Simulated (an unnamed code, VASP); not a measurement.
VN2 in VASP and in the unnamed code

The input INCAR:

```
ALGO = Normal ; EDIFF = 1E-6
ENCUT = 600 ; GGA = PS
GGA_COMPAT = F ; ISIF = 2
ISMEAR = 0 ; LASPH = T
LCHARG = F ; LREAL = F
LWAVE = F ; NBANDS = 32
NELM = 120 ; PREC = Accurate
SIGMA = 0.15
```

The input KPOINTS:

```
k-points
0
Gamma
  16 16 16
```

POSCAR

```
VN2
1.0
   -2.2039810484      2.1303226045      2.5191911406
    2.0566641606     -2.1303226045      2.3913717844
    2.2039810484      2.1303226045     -2.5191911406
V N
2 4
Direct
    0.2500000000      0.2500000000      0.0000000000
    0.7500000000      0.7500000000      0.0000000000
    0.1142608421      0.6142608421      0.7285216842
    0.6142608421      0.8857391579      0.5000000000
    0.8857391579      0.3857391579      0.2714783158
    0.3857391579      0.1142608421      0.5000000000
```

Input for the unnamed code:

```yaml
crystal:
  lattice:
    - [-2.2039810484, 2.1303226045, 2.5191911406]
    - [2.0566641606, -2.1303226045, 2.3913717844]
    - [2.2039810484, 2.1303226045, -2.5191911406]
  atoms:
    - { symbol: V, position: [0.25, 0.25, 0.0] }
    - { symbol: V, position: [0.75, 0.75, 0.0] }
    - { symbol: "N", position: [0.1142608421, 0.6142608421, 0.7285216842] }
    - { symbol: "N", position: [0.6142608421, 0.8857391579, 0.5] }
    - { symbol: "N", position: [0.8857391579, 0.3857391579, 0.2714783158] }
    - { symbol: "N", position: [0.3857391579, 0.1142608421, 0.5] }
basis:
  ecutwfc: 420
kpoints:
  mp_grid: { grid: [16, 16, 16] }
hamiltonian:
  xc: pbesol
scf:
  occupations: { method: gaussian, width: 0.15 }
output:
  forces: true
  stress: true
  eigenvalues: true
```

Change from the starting cell: strain -0.0600 x Voigt [0, 0, 0, 0, 1, 0], atoms carried along.

Alike in both runs: task single point; functional PBEsol; k mesh 16 × 16 × 16; occupations gaussian, width 0.15 eV; no spin polarisation.

```csv
,VASP,unnamed code
version,VASP 6.6.1,unnamed code
potentials or method,"VASP PAW PBE potentials, release 64 (V_sv, N), cutoff 600 eV","scalar-relativistic, plane waves, PAW"
valence electrons in the cell,46,46
```

|  | VASP | unnamed code | unnamed code less VASP |
| --- | --- | --- | --- |
| gap on the k mesh at the Fermi level (eV) | none | none | - |
| pressure (GPa) | 2.1 | 1.5 | -0.55 |
| traceless stress, the component that is largest in VASP (GPa) | 13.70 | 13.67 | -0.026 |
| rms of the force components (eV/Å) | 0.163 | 0.164 | +0.0009 |

VASP's potentials were made for PBE, not for PBEsol. Atom by atom the forces differ by 0.042 eV/Å (rms over components). A gap of «none» marks a metal or a gap that the smearing closes.

How long it took:

|  | VASP | unnamed code |
| --- | --- | --- |
| wall time | not given | 32 s |
| run on | 1 core | 1 thread |
| processor | Intel Xeon 8259CL | Intel Xeon 6975P-C (Granite Rapids) |
| launch command | `mpirun -np 1 vasp_std > vasp.out` | `dft run input.yaml --threads 1 --pin off --max-ram 2560MiB --backend cpu --events-out ev --progress --plain --runs-dir out` |

Each time is that of a single run on a shared host, so it is rough. A run may also have computed things that aren't shown. The unnamed code was a development build. These times show the scale of the cost.
